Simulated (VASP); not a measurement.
# CoO (Fm-3m) in VASP: notebook, part 2 of 3

VASP 6.6.1.

## (3) Single point, PBEsol+D3(BJ), collinear spin, ferromagnetic start

This run uses another cell than the first one, of 9.61 Å³/atom.

Input file INCAR:

```
PREC     = Accurate       # precision mode
ENCUT    = 700            # plane-wave cutoff, eV
EDIFF    = 1E-6           # SCF threshold, eV
ISMEAR   = -1             # smearing method
SIGMA    = 0.05           # smearing width, eV
LREAL    = False          # projectors in reciprocal space
LASPH    = True           # aspherical terms in the spheres
NELM     = 200            # most SCF steps
ALGO     = Normal         # electronic algorithm
ISIF     = 2              # what is computed and relaxed
LWAVE    = False          # write WAVECAR
LCHARG   = True           # write CHGCAR
ISPIN    = 2              # spin polarisation
MAGMOM   = 2 0            # initial moments
LORBIT   = 11             # projections on sites
LMAXMIX  = 4              # l up to which the mixer works
GGA      = PS             # functional
IVDW     = 12             # dispersion correction
LELF     = True           # ELF
LVHAR    = True         
NBANDS   = 22             # bands
GGA_COMPAT= False
```

Input file KPOINTS:

```
regular mesh
0
Gamma
  11 11 11
```

Input file POSCAR:

```
CoO
1.0
    0.0000000000      2.1259898853      2.1259898853
    2.1259898853      0.0000000000      2.1259898853
    2.1259898853      2.1259898853      0.0000000000
Co O
1 1
Direct
    0.0000000000      0.0000000000      0.0000000000
    0.5000000000      0.5000000000      0.5000000000
```

Potentials or basis: VASP PAW PBE potentials, release 64 (Co_sv, O).

Command:

```sh
> cat potpaw_PBE.64/Co_sv/POTCAR potpaw_PBE.64/O/POTCAR > POTCAR
> mpirun -np 1 vasp_std > vasp.out
```

OUTCAR:

```text
PREC = Accurate
   ENCUT = 700
   EDIFF = 1E-6
   ISMEAR = -1
   LREAL = False
   LASPH = True
   NELM = 200
   ISIF = 2
   ISPIN = 2
   LORBIT = 11
   GGA = PS
   IVDW = 12
 IVDW          = 12

 ion  position               nearest neighbor table
   1  0.000  0.000  0.000-   2 2.13   2 2.13   2 2.13   2 2.13   2 2.13   2 2.13
   2  0.500  0.500  0.500-   1 2.13   1 2.13   1 2.13   1 2.13   1 2.13   1 2.13

  LATTYP: Found a face centered cubic cell.
 ALAT       =     4.2519797706

  Lattice vectors:

 A1 = (   0.0000000000,   2.1259898853,   2.1259898853)
 A2 = (   2.1259898853,   0.0000000000,   2.1259898853)
 A3 = (   2.1259898853,   2.1259898853,   0.0000000000)

Analysis of symmetry for initial positions (statically):
=====================================================================
 Subroutine PRICEL returns:
 Original cell was already a primitive cell.

 Routine SETGRP: Setting up the symmetry group for a
 face centered cubic supercell.

 Subroutine GETGRP returns: Found 48 space group operations
 (whereof 48 operations were pure point group operations)
 out of a pool of 48 trial point group operations.

The static configuration has the point symmetry O_h .

Analysis of symmetry for dynamics (positions and initial velocities):
=====================================================================
 Subroutine PRICEL returns:
 Original cell was already a primitive cell.

 Routine SETGRP: Setting up the symmetry group for a
 face centered cubic supercell.

 Subroutine GETGRP returns: Found 48 space group operations
 (whereof 48 operations were pure point group operations)
 out of a pool of 48 trial point group operations.

The dynamic configuration has the point symmetry O_h .

Analysis of structural, dynamic, and magnetic symmetry:
=====================================================================
 Subroutine PRICEL returns:
 Original cell was already a primitive cell.

 Routine SETGRP: Setting up the symmetry group for a
 face centered cubic supercell.

 Subroutine GETGRP returns: Found 48 space group operations
 (whereof 48 operations were pure point group operations)
 out of a pool of 48 trial point group operations.

The overall configuration has the point symmetry O_h .

 Subroutine INISYM returns: Found 48 space group operations
 (whereof 48 operations are pure point group operations),
 and found     1 'primitive' translations

----------------------------------------------------------------------------------------

                                     Primitive cell

  volume of cell :      19.2182

  direct lattice vectors                    reciprocal lattice vectors
     0.000000000  2.125989885  2.125989885    -0.235184562  0.235184562  0.235184562
     2.125989885  0.000000000  2.125989885     0.235184562 -0.235184562  0.235184562
     2.125989885  2.125989885  0.000000000     0.235184562  0.235184562 -0.235184562

  length of vectors
     3.006603729  3.006603729  3.006603729     0.407351611  0.407351611  0.407351611

  position of ions in fractional coordinates (direct lattice)
     0.000000000  0.000000000  0.000000000
     0.500000000  0.500000000  0.500000000

[... 66 lines left out ...]
 SYSTEM =  unknown system
   PREC   = accura    normal or accurate (medium, high low for compatibility)
   ISTART =      0    job   : 0-new  1-cont  2-samecut
   ICHARG =      2    charge: 1-file 2-atom 10-const
   ISPIN  =      2    spin polarized calculation?
   LNONCOLLINEAR =      F non collinear calculations
   LSORBIT =      F    spin-orbit coupling
   LASPH  =      T    aspherical Exc in radial PAW
   ENCUT  =  700.0 eV  51.45 Ry    7.17 a.u.   6.49  6.49  6.49*2*pi/ulx,y,z
   NELM   =    200;   NELMIN=  2; NELMDL= -5     # of ELM steps
   EDIFF  = 0.1E-05   stopping-criterion for ELM
   LREAL  =      F    real-space projection
   EDIFFG = 0.1E-04   stopping-criterion for IOM
   NSW    =      0    number of steps for IOM
   IBRION =     -1    ionic relax: 0-MD 1-quasi-New 2-CG
   NFREE  =      0    steps in history (QN), initial steepest desc. (CG)
   ISIF   =      2    stress and relaxation
   ISYM   =      2    0-nonsym 1-usesym 2-fastsym
   POTIM  = 0.5000    time-step for ionic-motion
   TEBEG  =    0.0;   TEEND  =   0.0 temperature during run
   PSTRESS=    0.0 pullay stress
   NELECT =      23.0000    total number of electrons
   NUPDOWN=      -1.0000    fix difference up-down
   EMIN   =  10.00;   EMAX   =-10.00  energy-range for DOS
   EFERMI =   0.00;   METHOD = LEGACY
   ISMEAR =    -1;   SIGMA  =   0.05  broadening in eV -4-tet -1-fermi 0-gaus
   EFERMI_NEDOS =   21; number of points for ismear=-14 and -15
   IALGO  =     38    algorithm
   IMIX   =      4    mixing-type and parameters
     AMIX     =   0.40;   BMIX     =  1.00
     AMIX_MAG =   1.60;   BMIX_MAG =  1.00
  volume/ion in A,a.u.               =       9.61        64.85
  Fermi-wavevector in a.u.,A,eV,Ry     =   1.738119  3.284569 41.103999  3.021059
  Thomas-Fermi vector in A             =   2.811213
   LORBIT       =     11    0 simple, 1 ext, 2 COOP (PROOUT), +10 PAW based schemes
   GGA     = PS    functional components
   LHFCALC =     F    Hartree Fock is set to
   AEXX    =    0.0000 exact exchange contribution
   IVDW    =    12    specifies the selected vdW correction
   LEPSILON=     F    determine dielectric tensor
   LRPA    =     F    only Hartree local field effects (RPA)
 spin polarized calculation
  energy-cutoff  :      700.00
  volume of cell :       19.22
 maximum number of plane-waves:       869
 NGX is ok and might be reduce to    28

 number of electron      23.0000011 magnetization       2.9384438

 Free energy of the ion-electron system (eV)
  ---------------------------------------------------
  ext. energy  EPLUGINS =         0.00000000
  ---------------------------------------------------
  free energy    TOTEN  =       -14.04794315 eV

  energy without entropy =      -14.01577163  energy(sigma->0) =      -14.03185739

 E-fermi :   8.9172     XC(G=0): -12.9903

 val. band max:        8.9163503521   @ k =  -0.1818   0.2727   0.0909
 cond. band min:       8.9284012131   @ k =   0.1818   0.1818   0.0000
 fundamental gap:      0.0120508610
 Fermi energy:         8.9172285201

 spin component 1

 k-point     1 :       0.0000    0.0000    0.0000
  band No.  band energies     occupation
      1     -87.7300      1.00000
      2     -51.1145      1.00000
      3     -51.1145      1.00000
      4     -51.1145      1.00000
      5     -11.4062      1.00000
      6       5.6023      1.00000
[... 589 lines left out ...]
     21      36.4463      0.00000
     22      38.2140      0.00000

 [... further k-points ...]

 spin component 2

 k-point     1 :       0.0000    0.0000    0.0000
  band No.  band energies     occupation
      1     -84.7059      1.00000
      2     -48.1606      1.00000
      3     -48.1606      1.00000
      4     -48.1606      1.00000
      5     -10.8722      1.00000
      6       6.2251      1.00000
[... 589 lines left out ...]
     21      37.0640      0.00000
     22      38.7858      0.00000

 [... further k-points ...]

------------------------ aborting loop because EDIFF is reached ----------------------------------------

 Edisp (eV)   -0.43366

 E8    (eV) :    -0.2654

  FORCE on cell =-STRESS in cart. coord.  units (eV):
  Direction    XX          YY          ZZ          XY          YZ          ZX
  --------------------------------------------------------------------------------------
  -------------------------------------------------------------------------------------
  Total      -0.13515    -0.13515    -0.13515    -0.00000    -0.00000    -0.00000
  in kB     -11.26704   -11.26704   -11.26704    -0.00000    -0.00000    -0.00000
  external pressure =      -11.27 kB  Pullay stress =        0.00 kB

 VOLUME and BASIS-vectors are now :
 -----------------------------------------------------------------------------
  energy-cutoff  :      700.00
  volume of cell :       19.22
      direct lattice vectors                 reciprocal lattice vectors
     0.000000000  2.125989885  2.125989885    -0.235184562  0.235184562  0.235184562
     2.125989885  0.000000000  2.125989885     0.235184562 -0.235184562  0.235184562
     2.125989885  2.125989885  0.000000000     0.235184562  0.235184562 -0.235184562

 POSITION                                       TOTAL-FORCE (eV/Angst)
 -----------------------------------------------------------------------------------
      0.00000      0.00000      0.00000         0.000000     -0.000000     -0.000000
      2.12599      2.12599      2.12599        -0.000000      0.000000      0.000000
 -----------------------------------------------------------------------------------
    total drift:                                0.000000      0.000000      0.000000

  FREE ENERGIE OF THE ION-ELECTRON SYSTEM (eV)
  ---------------------------------------------------
  free  energy   TOTEN  =       -14.4816038361 eV

  energy  without entropy=      -14.4494323165  energy(sigma->0) =      -14.46551808

 total charge

# of ion       s       p       d       tot
------------------------------------------
    1        2.144   6.063   6.665  14.873
    2        1.546   3.408   0.000   4.953
--------------------------------------------------
tot          3.690   9.471   6.665  19.826

 magnetization (x)

# of ion       s       p       d       tot
------------------------------------------
    1        0.013   0.010   2.497   2.520
    2        0.029   0.283   0.000   0.312
--------------------------------------------------
tot          0.043   0.293   2.497   2.832
```

Wall time 2.5 min (1 thread of AMD EPYC 7R43 (Zen 3), shared host); peak memory 0.17 GiB.

Results:

| Quantity | Value |
| --- | --- |
| Free energy | -14.4816 eV |
| Pressure | -1.1 GPa |
| Net moment | 2.94 μB per cell |
| Site moments | Co +2.52; O +0.31 μB |
| Valence electrons inside the program's atomic spheres | Co 14.87; O 4.95 |
| Dispersion energy per atom | -0.217 eV |

Caveat: the PAW data sets were made with another functional, which shifts forces and pressure a little; a cell with one magnetic atom can't hold antiferromagnetic order, which such compounds often take; semilocal functionals often make such compounds metallic where correlation or magnetic order opens a gap, which also shifts bond lengths. With open d or f shells a metallic result of PBEsol can be an artefact of self-interaction; +U or a hybrid may open a gap.

## (4) Single point, PBE+D4, collinear spin, ferromagnetic start

This run uses another cell than the first one, of 9.39 Å³/atom.

Input file INCAR:

```
  ALGO = Normal
  EDIFF = 1E-6
  ENCUT = 700
  GGA = PE
  GGA_COMPAT = False
  ISIF = 2
  ISMEAR = -1
  ISPIN = 2
  IVDW = 13
  LASPH = True
  LCHARG = False
  LMAXMIX = 4
  LORBIT = 11
  LREAL = False
  LWAVE = False
  MAGMOM = 2 0
  NBANDS = 22
  NELM = 200
  PREC = Accurate
  SIGMA = 0.05
```

Input file KPOINTS:

```
k-points
0
Gamma
  11 11 11
```

Input file POSCAR:

```
CoO
1.0
    0.0000000000      2.1098241985      2.1098241985
    2.1098241985      0.0000000000      2.1098241985
    2.1098241985      2.1098241985      0.0000000000
Co O
1 1
Direct
    0.0000000000      0.0000000000      0.0000000000
    0.5000000000      0.5000000000      0.5000000000
```

Command:

```sh
> cat potpaw_PBE.64/Co_sv/POTCAR potpaw_PBE.64/O/POTCAR > POTCAR
> mpirun -np 1 vasp_std > vasp.out
```

It took 53 s on 1 thread of Intel Xeon 6975P-C (Granite Rapids), shared host; peak memory 0.2 GiB.

Results (log left out):

```
Free energy                                           : -13.7065 eV
Pressure                                              : -1.1 GPa
Net moment                                            : 2.85 μB per cell
Site moments                                          : Co +2.47; O +0.28 μB
Valence electrons inside the program's atomic spheres : Co 14.89; O 4.99
Dispersion energy per atom                            : -0.281 eV
```

Levels at points of the mesh, in eV from the Fermi level:
Spin up:
```
           k point  band 10  band 11  band 12  band 13  band 14  band 15  band 16  band 17
(0.00, 0.00, 0.00)    -3.28    -3.10    -3.10    -3.10     1.08    16.85    18.25    18.25
```
Spin down:
| k point | band 8 | band 9 | band 10 | band 11 | band 12 | band 13 |
| --- | --- | --- | --- | --- | --- | --- |
| (0.00, 0.00, 0.00) | -2.77 | -1.17 | -1.17 | -1.17 | 0.05 | 0.05 |

Caveat: a cell with one magnetic atom can't hold antiferromagnetic order, which such compounds often take; semilocal functionals often make such compounds metallic where correlation or magnetic order opens a gap, which also shifts bond lengths. With open d or f shells a metallic result of PBE can be an artefact of self-interaction; +U or a hybrid may open a gap.

## (5) Single point, PBE, collinear spin, ferromagnetic start

Input file INCAR:

```
SYSTEM = CoO
ALGO = Normal ; EDIFF = 1E-6
ENCUT = 700 ; GGA = PE
GGA_COMPAT = .False. ; ISIF = 2
ISMEAR = 0 ; ISPIN = 2
LASPH = .True. ; LCHARG = .False.
LMAXMIX = 4 ; LORBIT = 11
LREAL = .False. ; LWAVE = .False.
MAGMOM = 2 0 ; NBANDS = 22
NELM = 200 ; PREC = Accurate
SIGMA = 0.028999999999999998
```

Input file KPOINTS:

```
k-points
0
Gamma
  11 11 11
  0 0 0
```

Input file POSCAR:

```
CoO
1.0
    0.0000000000      2.1315000000      2.1315000000
    2.1315000000      0.0000000000      2.1315000000
    2.1315000000      2.1315000000      0.0000000000
Co O
1 1
Direct
    0.0000000000      0.0000000000      0.0000000000
    0.5000000000      0.5000000000      0.5000000000
```

Command:

```sh
> cat potpaw_PBE.64/Co_sv/POTCAR potpaw_PBE.64/O/POTCAR > POTCAR
> mpirun -np 1 vasp_std > vasp.out
```

Wall time 50 s (1 thread of Intel Xeon 6975P-C (Granite Rapids), shared host); peak memory 0.2 GiB.

The run converged. Its results:

| Item | Value |
| --- | --- |
| Free energy | -13.1305 eV |
| Pressure | -3.1 GPa |
| Band gap on the k mesh | zero (filled and empty bands overlap) |
| Net moment | 2.97 μB per cell |
| Site moments | Co +2.55; O +0.31 μB |
| Valence electrons inside the program's atomic spheres | Co 14.87; O 4.98 |

Levels at points of the mesh, in eV from the Fermi level:
Spin up:
```
           k point  band 9  band 10  band 11  band 12  band 13  band 14  band 15  band 16  band 17  band 18
(0.00, 0.00, 0.00)   -3.17    -3.17    -3.13    -3.13    -3.13     0.90    16.74    17.99    17.99    17.99
```
Spin down:
| k point | band 7 | band 8 | band 9 | band 10 | band 11 | band 12 | band 13 | band 14 |
| --- | --- | --- | --- | --- | --- | --- | --- | --- |
| (0.00, 0.00, 0.00) | -2.59 | -2.59 | -1.11 | -1.11 | -1.11 | 0.08 | 0.08 | 1.45 |

Caveat: the cell stands under tension; a cell with one magnetic atom can't hold antiferromagnetic order, which such compounds often take; semilocal functionals often make such compounds metallic where correlation or magnetic order opens a gap, which also shifts bond lengths. With open d or f shells a metallic result of PBE can be an artefact of self-interaction; +U or a hybrid may open a gap.

(Continued in part 3 of 3.)

The gap in the log of VASP goes by the Fermi energy; the results here count the filled bands.